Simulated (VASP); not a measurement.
The system is Co.

```
Co
1.0
    -1.40414    1.40414    1.40414
     1.40414   -1.40414    1.40414
     1.40414    1.40414   -1.40414
Co
1
Direct
  0.00000 0.00000 0.00000
```

This isn't the form of Co at room conditions, which is hcp.

```yaml
Program: VASP 6.6.1
Task: relaxation of cell and atoms
Functional: r2SCAN
Potentials_or_basis: VASP PAW PBE potentials, release 64 (Co)
Cutoff: 600 eV
k_mesh: 16 × 16 × 16
Occupations: fermi-dirac, width 0.1 eV
Spin: no spin polarisation
```

At the start: pressure -18.2 GPa; volume 11.07 Å³/atom.

Question: How do energy, volume and symmetry change on relaxing?

Answer: Over 8 steps the energy falls by 55.1 meV/atom and the volume is 10.18 Å³/atom (-8.0 %); space group Im-3m (No. 229, to 0.1 Å) before and after.

The path:
```
step  energy change (eV)  largest force (eV/Å)  pressure (GPa)  volume (Å³)
   1              0.0000                0.0000          -18.18        11.07
   2              0.0437                0.0000           34.99         9.18
   3             -0.0551                0.0000           -0.64        10.20
   4             -0.0551                0.0000            0.30        10.18
   5             -0.0551                0.0000           -0.65        10.20
   6             -0.0551                0.0000            0.17        10.18
   7             -0.0551                0.0000           -0.27        10.19
   8             -0.0551                0.0000            0.00        10.18
```

Final structure:
```xyz
1
Lattice="-1.3655 1.3655 1.3655 1.3655 -1.3655 1.3655 1.3655 1.3655 -1.3655" Properties=species:S:1:pos:R:3 pbc="T T T"
Co    2.7310    0.0000    0.0000
```

Caveat: the PAW data sets were made with another functional, which shifts forces and pressure a little; the run has no spin polarisation.

The r2SCAN cell relaxation behind this took 3.1 min of wall time on one MPI rank of AMD EPYC 9R45 (Zen 5). Command: `mpirun -np 1 vasp_std > vasp.out`. The host was shared with other jobs.
